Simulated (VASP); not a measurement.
Cr:

```xyz
3
Lattice="4.0771 0.0000 0.0000 -2.0385 3.5308 0.0000 0.0000 0.0000 2.4992" Properties=species:S:1:pos:R:3 pbc="T T T"
Cr    0.0000    0.0000    0.0000
Cr    0.0000    2.3539    1.2496
Cr    2.0385    1.1769    1.2496
```

This isn't the form of Cr at room conditions, which is bcc.

| Item | Value |
| --- | --- |
| Program | VASP 6.6.1 |
| Task | relaxation of cell and atoms |
| Functional | BLYP |
| Potentials or basis | VASP PAW PBE potentials, release 64 (Cr_pv) |
| Cutoff | 600 eV |
| k mesh | 9 × 9 × 13 |
| Occupations | fermi-dirac, width 0.1 eV |
| Spin | no spin polarisation |

At the start: pressure 5.9 GPa; volume 11.99 Å³/atom.

**Question.** Where does the relaxation end?

**Answer.** Over 8 steps the energy falls by 113.0 meV/atom and the volume is 12.25 Å³/atom (+2.2 %); space group P6/mmm (No. 191, to 0.1 Å) before and after.

Step by step:
| step | energy change (eV) | largest force (eV/Å) | pressure (GPa) | volume (Å³) |
| --- | --- | --- | --- | --- |
| 1 | 0.0000 | 0.0000 | 5.86 | 35.98 |
| 2 | -0.2686 | 0.0000 | -7.81 | 38.20 |
| 3 | -0.2710 | 0.0000 | -8.57 | 38.35 |
| 4 | -0.2255 | 0.0000 | 7.58 | 35.82 |
| 5 | -0.3335 | 0.0000 | -2.65 | 37.23 |
| 6 | -0.3335 | 0.0000 | -2.35 | 37.20 |
| 7 | -0.3370 | 0.0000 | 1.38 | 36.50 |
| 8 | -0.3389 | 0.0000 | -0.02 | 36.76 |

Final structure:
```yaml
crystal:
  lattice:
    - [4.29004, 0.00000, 0.00000]
    - [-2.14502, 3.71528, 0.00000]
    - [0.00000, 0.00000, 2.30627]
  atoms:
    - { symbol: Cr, position: [0.00000, 0.00000, 0.00000] }
    - { symbol: Cr, position: [0.33333, 0.66667, 0.50000] }
    - { symbol: Cr, position: [0.66667, 0.33333, 0.50000] }
```

Caveat: the PAW data sets were made with another functional, which shifts forces and pressure a little; the run has no spin polarisation.

Timing: the BLYP cell relaxation behind this (3 atoms in its input) took 11 min of wall time on one MPI rank of Intel Xeon 8259CL. Command: `mpirun -np 1 vasp_std > vasp.out`. The host was shared, so the time is rough.
